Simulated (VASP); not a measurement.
# AlN (F-43m) in VASP: single point with r2SCAN+D3(BJ)

Aim: the single point of AlN with r2SCAN+D3(BJ).

All numbers are computed with VASP 6.6.1; they aren't measurements. Logs are shortened: lines on timing, memory, paths and dates and some standing lists are left out, and cuts for length are marked.

**1. The cell of the first run**

Symmetry: F-43m, No. 216, cubic system. Conventional cell: a = 4.368 Å, b = 4.368 Å, c = 4.368 Å, α = 90.00°, β = 90.00°, γ = 90.00°. Within 2.5 Å of Al (site symmetry -43m) lie 4 N at 1.89 Å. Within 2.5 Å of N (site symmetry -43m) lie 4 Al at 1.89 Å.

**2. Single point, r2SCAN+D3(BJ)**

File POSCAR:

```
AlN
1.0
    0.0000000000      2.1839935600      2.1839935600
    2.1839935600      0.0000000000      2.1839935600
    2.1839935600      2.1839935600      0.0000000000
Al N
1 1
Direct
    0.0000000000      0.0000000000      0.0000000000
    0.7500000000      0.7500000000      0.7500000000
```

File INCAR.step1:

```
SYSTEM = AlN
  PREC = Accurate
  ENCUT = 660
  ISMEAR = 0
  SIGMA = 0.01
  LREAL = .FALSE.
  LASPH = .TRUE.
  NELM = 120
  NBANDS = 11
  GGA = PE
  ALGO = Normal
  EDIFF = 1E-5
  LWAVE = .TRUE.
  LCHARG = .FALSE.
  GGA_COMPAT = .FALSE.
```

File INCAR.step2:

```
SYSTEM = AlN
  PREC = Accurate
  ENCUT = 660
  EDIFF = 1E-6
  ISMEAR = 0
  SIGMA = 0.01
  LREAL = .FALSE.
  LASPH = .TRUE.
  NELM = 120
  ALGO = Normal
  ISIF = 2
  LWAVE = .FALSE.
  LCHARG = .FALSE.
  METAGGA = R2SCAN
  LMIXTAU = .TRUE.
  IVDW = 12
  VDW_S6 = 1.0
  VDW_S8 = 0.78981345
  VDW_A1 = 0.49484001
  VDW_A2 = 5.73083694
  NBANDS = 11
  ISTART = 1
  GGA_COMPAT = .FALSE.
```

File KPOINTS:

```
Automatic mesh
0
G
  8 8 8
  0 0 0
```

Potentials or basis: VASP PAW PBE potentials, release 64 (Al, N).

The run is started by

```
$ cat potpaw_PBE.64/Al/POTCAR potpaw_PBE.64/N/POTCAR > POTCAR
$ cp INCAR.step1 INCAR
$ mpirun -np 1 vasp_std > vasp.out
$ cp INCAR.step2 INCAR
$ mpirun -np 1 vasp_std > vasp.out
```

OUTCAR:

```text
SYSTEM = AlN
   PREC = Accurate
   ENCUT = 660
   EDIFF = 1E-6
   ISMEAR = 0
   LREAL = .FALSE.
   LASPH = .TRUE.
   NELM = 120
   ISIF = 2
   METAGGA = R2SCAN
   IVDW = 12
   ISTART = 1
 IVDW          = 12

 ion  position               nearest neighbor table
   1  0.000  0.000  0.000-   2 1.89   2 1.89   2 1.89   2 1.89
   2  0.750  0.750  0.750-   1 1.89   1 1.89   1 1.89   1 1.89

  LATTYP: Found a face centered cubic cell.
 ALAT       =     4.3679871200

  Lattice vectors:

 A1 = (   0.0000000000,   2.1839935600,   2.1839935600)
 A2 = (   2.1839935600,   0.0000000000,   2.1839935600)
 A3 = (   2.1839935600,   2.1839935600,   0.0000000000)

Analysis of symmetry for initial positions (statically):
=====================================================================
 Subroutine PRICEL returns:
 Original cell was already a primitive cell.

 Routine SETGRP: Setting up the symmetry group for a
 face centered cubic supercell.

 Subroutine GETGRP returns: Found 24 space group operations
 (whereof 24 operations were pure point group operations)
 out of a pool of 48 trial point group operations.

The static configuration has the point symmetry T_d .

Analysis of symmetry for dynamics (positions and initial velocities):
=====================================================================
 Subroutine PRICEL returns:
 Original cell was already a primitive cell.

 Routine SETGRP: Setting up the symmetry group for a
 face centered cubic supercell.

 Subroutine GETGRP returns: Found 24 space group operations
 (whereof 24 operations were pure point group operations)
 out of a pool of 48 trial point group operations.

The dynamic configuration has the point symmetry T_d .

 Subroutine INISYM returns: Found 24 space group operations
 (whereof 24 operations are pure point group operations),
 and found     1 'primitive' translations

----------------------------------------------------------------------------------------

                                     Primitive cell

  volume of cell :      20.8345

  direct lattice vectors                    reciprocal lattice vectors
     0.000000000  2.183993560  2.183993560    -0.228938404  0.228938404  0.228938404
     2.183993560  0.000000000  2.183993560     0.228938404 -0.228938404  0.228938404
     2.183993560  2.183993560  0.000000000     0.228938404  0.228938404 -0.228938404

  length of vectors
     3.088633313  3.088633313  3.088633313     0.396532948  0.396532948  0.396532948

  position of ions in fractional coordinates (direct lattice)
     0.000000000  0.000000000  0.000000000
     0.750000000  0.750000000  0.750000000

  ion indices of the primitive-cell ions
   primitive index   ion index
                 1           1
                 2           2

----------------------------------------------------------------------------------------

 KPOINTS: Automatic mesh

Automatic generation of k-mesh.
 Grid dimensions read from file:
 generate k-points for:    8    8    8

 Generating k-lattice:

  Cartesian coordinates                     Fractional coordinates (reciprocal lattice)
    -0.028617301  0.028617301  0.028617301     0.125000000  0.000000000  0.000000000
     0.028617301 -0.028617301  0.028617301     0.000000000  0.125000000  0.000000000
     0.028617301  0.028617301 -0.028617301     0.000000000  0.000000000  0.125000000

  Length of vectors
     0.049566618  0.049566618  0.049566618

  Shift w.r.t. Gamma in fractional coordinates (k-lattice)
     0.000000000  0.000000000  0.000000000

 Subroutine IBZKPT returns following result:
 ===========================================

 Found     29 irreducible k-points:

 Following reciprocal coordinates:
            Coordinates               Weight
  0.000000  0.000000  0.000000      1.000000
  0.125000  0.000000  0.000000      8.000000
  0.250000  0.000000  0.000000      8.000000
  0.375000  0.000000  0.000000      8.000000
  0.500000  0.000000  0.000000      4.000000
  0.125000  0.125000  0.000000      6.000000
[... 16 lines left out ...]
  0.500000  0.250000  0.125000     48.000000
 -0.375000  0.250000  0.125000     24.000000
 [... further k-points ...]
   k-points           NKPTS =     29   k-points in BZ     NKDIM =     29   number of bands    NBANDS=     11
   number of dos      NEDOS =    301   number of ions     NIONS =      2
   total plane-waves  NPLWV =  21952
   dimension x,y,z NGX =    28 NGY =   28 NGZ =   28
   dimension x,y,z NGXF=    56 NGYF=   56 NGZF=   56
   ions per type =               1   1
   NGX,Y,Z   is equivalent  to a cutoff of  15.07, 15.07, 15.07 a.u.
   NGXF,Y,Z  is equivalent  to a cutoff of  30.14, 30.14, 30.14 a.u.
 SYSTEM =  AlN
   PREC   = accura    normal or accurate (medium, high low for compatibility)
   ISTART =      1    job   : 0-new  1-cont  2-samecut
   ICHARG =      0    charge: 1-file 2-atom 10-const
   ISPIN  =      1    spin polarized calculation?
   LNONCOLLINEAR =      F non collinear calculations
   LSORBIT =      F    spin-orbit coupling
   LASPH  =      T    aspherical Exc in radial PAW
   ENCUT  =  660.0 eV  48.51 Ry    6.96 a.u.   6.47  6.47  6.47*2*pi/ulx,y,z
   NELM   =    120;   NELMIN=  2; NELMDL=  0     # of ELM steps
   EDIFF  = 0.1E-05   stopping-criterion for ELM
   LREAL  =      F    real-space projection
   EDIFFG = 0.1E-04   stopping-criterion for IOM
   NSW    =      0    number of steps for IOM
   IBRION =     -1    ionic relax: 0-MD 1-quasi-New 2-CG
   NFREE  =      0    steps in history (QN), initial steepest desc. (CG)
   ISIF   =      2    stress and relaxation
   ISYM   =      2    0-nonsym 1-usesym 2-fastsym
   POTIM  = 0.5000    time-step for ionic-motion
   TEBEG  =    0.0;   TEEND  =   0.0 temperature during run
   PSTRESS=    0.0 pullay stress
   NELECT =       8.0000    total number of electrons
   NUPDOWN=      -1.0000    fix difference up-down
   EMIN   =  10.00;   EMAX   =-10.00  energy-range for DOS
   EFERMI =   0.00;   METHOD = LEGACY
   ISMEAR =     0;   SIGMA  =   0.01  broadening in eV -4-tet -1-fermi 0-gaus
   EFERMI_NEDOS =   21; number of points for ismear=-14 and -15
   IALGO  =     38    algorithm
   IMIX   =      4    mixing-type and parameters
     AMIX     =   0.40;   BMIX     =  1.00
     AMIX_MAG =   1.60;   BMIX_MAG =  1.00
  volume/ion in A,a.u.               =      10.42        70.30
  Fermi-wavevector in a.u.,A,eV,Ry     =   1.189899  2.248583 19.263943  1.415860
  Thomas-Fermi vector in A             =   2.325996
   LORBIT       =      0    0 simple, 1 ext, 2 COOP (PROOUT), +10 PAW based schemes
   METAGGA = R2SCAN    functional components
   LHFCALC =     F    Hartree Fock is set to
   AEXX    =    0.0000 exact exchange contribution
   IVDW    =    12    specifies the selected vdW correction
   LEPSILON=     F    determine dielectric tensor
   LRPA    =     F    only Hartree local field effects (RPA)
 non-spin polarized calculation
 Gauss-broadening in eV      SIGMA  =   0.01
  energy-cutoff  :      660.00
  volume of cell :       20.83
 maximum number of plane-waves:       821
 NGX is ok and might be reduce to    28

 number of electron       7.9999999 magnetization

 Free energy of the ion-electron system (eV)
  ---------------------------------------------------
  ext. energy  EPLUGINS =         0.00000000
  ---------------------------------------------------
  free energy    TOTEN  =       -19.17875462 eV

  energy without entropy =      -19.17875462  energy(sigma->0) =      -19.17875462

 E-fermi :   5.7356     XC(G=0): -11.4185

 val. band max:        5.6932527834   @ k =   0.0000   0.0000   0.0000
 cond. band min:       9.6276106500   @ k =   0.5000   0.5000   0.0000
 fundamental gap:      3.9343578667
 Fermi energy:         5.7356254251

 k-point     1 :       0.0000    0.0000    0.0000
  band No.  band energies     occupation
      1     -10.0491      2.00000
      2       5.6933      2.00000
      3       5.6933      2.00000
      4       5.6933      2.00000
      5      10.5854      0.00000
      6      19.2146      0.00000
      7      19.2146      0.00000
      8      19.2146      0.00000
      9      24.2271      0.00000
     10      24.2271      0.00000
     11      25.9386      0.00000

 k-point     2 :       0.1250    0.0000    0.0000
  band No.  band energies     occupation
      1      -9.8215      2.00000
      2       4.5226      2.00000
      3       5.6142      2.00000
      4       5.6142      2.00000
      5      11.5319      0.00000
      6      18.6542      0.00000
      7      19.3929      0.00000
      8      19.3929      0.00000
      9      22.7161      0.00000
     10      22.7161      0.00000
     11      24.8715      0.00000

 k-point     3 :       0.2500    0.0000    0.0000
  band No.  band energies     occupation
      1      -9.2012      2.00000
      2       2.4099      2.00000
      3       5.4353      2.00000
      4       5.4353      2.00000
      5      12.9134      0.00000
      6      17.6442      0.00000
      7      18.9068      0.00000
      8      18.9068      0.00000
      9      22.9388      0.00000
     10      22.9388      0.00000
     11      24.0851      0.00000

 k-point     4 :       0.3750    0.0000    0.0000
  band No.  band energies     occupation
      1      -8.4294      2.00000
      2       0.5688      2.00000
      3       5.2715      2.00000
      4       5.2715      2.00000
      5      13.6885      0.00000
      6      16.8404      0.00000
      7      17.9957      0.00000
      8      17.9957      0.00000
      9      24.4765      0.00000
     10      25.1388      0.00000
     11      25.1388      0.00000

 k-point     5 :       0.5000    0.0000    0.0000
  band No.  band energies     occupation
      1      -8.0360      2.00000
      2      -0.2029      2.00000
      3       5.2075      2.00000
      4       5.2075      2.00000
      5      13.9045      0.00000
      6      16.5174      0.00000
      7      17.6377      0.00000
      8      17.6377      0.00000
      9      25.0174      0.00000
     10      27.1296      0.00000
     11      27.1296      0.00000
[... 211 lines left out ...]
 k-point    21 :       0.5000    0.5000    0.0000
  band No.  band energies     occupation
      1      -7.4068      2.00000
      2       0.7432      2.00000
      3       3.8871      2.00000
      4       3.8871      2.00000
      5       9.6276      0.00000
      6      15.1717      0.00000
      7      20.8931      0.00000
      8      22.6461      0.00000
      9      22.6461      0.00000
     10      30.4769      0.00000
     11      31.0646      0.00000

 k-point    22 :       0.3750    0.2500    0.1250
  band No.  band energies     occupation
      1      -8.7049      2.00000
      2       2.1004      2.00000
      3       4.2035      2.00000
      4       5.0871      2.00000
      5      13.2504      0.00000
      6      17.0943      0.00000
      7      17.4929      0.00000
      8      19.9277      0.00000
      9      21.3866      0.00000
     10      25.9666      0.00000
     11      28.4901      0.00000

 k-point    23 :       0.5000    0.2500    0.1250
  band No.  band energies     occupation
      1      -8.0429      2.00000
      2       1.0369      2.00000
      3       3.6093      2.00000
      4       4.7584      2.00000
      5      13.4816      0.00000
      6      16.2059      0.00000
      7      18.2224      0.00000
      8      19.5042      0.00000
      9      22.8432      0.00000
     10      26.6083      0.00000
     11      28.7334      0.00000

 k-point    24 :      -0.3750    0.2500    0.1250
  band No.  band energies     occupation
      1      -7.7197      2.00000
      2       0.5238      2.00000
      3       3.4549      2.00000
      4       4.5703      2.00000
      5      13.5350      0.00000
      6      15.8155      0.00000
      7      18.8811      0.00000
      8      19.3235      0.00000
      9      24.0397      0.00000
     10      25.6469      0.00000
     11      29.0871      0.00000

 [... further k-points ...]

------------------------ aborting loop because EDIFF is reached ----------------------------------------

 Edisp (eV)   -0.25355

 E8    (eV) :    -0.0762

  FORCE on cell =-STRESS in cart. coord.  units (eV):
  Direction    XX          YY          ZZ          XY          YZ          ZX
  --------------------------------------------------------------------------------------
  -------------------------------------------------------------------------------------
  Total      -0.26942    -0.26942    -0.26942    -0.00000     0.00000    -0.00000
  in kB     -20.71839   -20.71839   -20.71839    -0.00000     0.00000    -0.00000
  external pressure =      -20.72 kB  Pullay stress =        0.00 kB

 VOLUME and BASIS-vectors are now :
 -----------------------------------------------------------------------------
  energy-cutoff  :      660.00
  volume of cell :       20.83
      direct lattice vectors                 reciprocal lattice vectors
     0.000000000  2.183993560  2.183993560    -0.228938404  0.228938404  0.228938404
     2.183993560  0.000000000  2.183993560     0.228938404 -0.228938404  0.228938404
     2.183993560  2.183993560  0.000000000     0.228938404  0.228938404 -0.228938404

 POSITION                                       TOTAL-FORCE (eV/Angst)
 -----------------------------------------------------------------------------------
      0.00000      0.00000      0.00000         0.000000      0.000000      0.000000
      3.27599      3.27599      3.27599        -0.000000     -0.000000     -0.000000
 -----------------------------------------------------------------------------------
    total drift:                               -0.000000     -0.000000     -0.000000

  FREE ENERGIE OF THE ION-ELECTRON SYSTEM (eV)
  ---------------------------------------------------
  free  energy   TOTEN  =       -19.4323029890 eV

  energy  without entropy=      -19.4323029890  energy(sigma->0) =      -19.43230299
```

It took 41 s on 1 thread of Intel Xeon 8481C, shared host; peak memory 0.17 GiB.

What came out:

```
Free energy                : -19.4323 eV
Pressure                   : -2.1 GPa
Band gap on the k mesh     : 3.93 eV (least direct gap 4.89 eV)
Dispersion energy per atom : -0.127 eV
```

Levels at points of the mesh, in eV from the valence-band top:
```csv
k point,band 1,band 2,band 3,band 4,band 5,band 6,band 7,band 8,band 9
"(0.00, 0.00, 0.00)",-15.74,0.00,0.00,0.00,4.89,13.52,13.52,13.52,18.53
"(0.50, 0.00, 0.00)",-13.73,-5.90,-0.49,-0.49,8.21,10.82,11.94,11.94,19.32
"(0.50, 0.50, 0.00)",-13.10,-4.95,-1.81,-1.81,3.93,9.48,15.20,16.95,16.95
```

Caveat: the PAW data sets were made with another functional, which shifts forces and pressure a little.
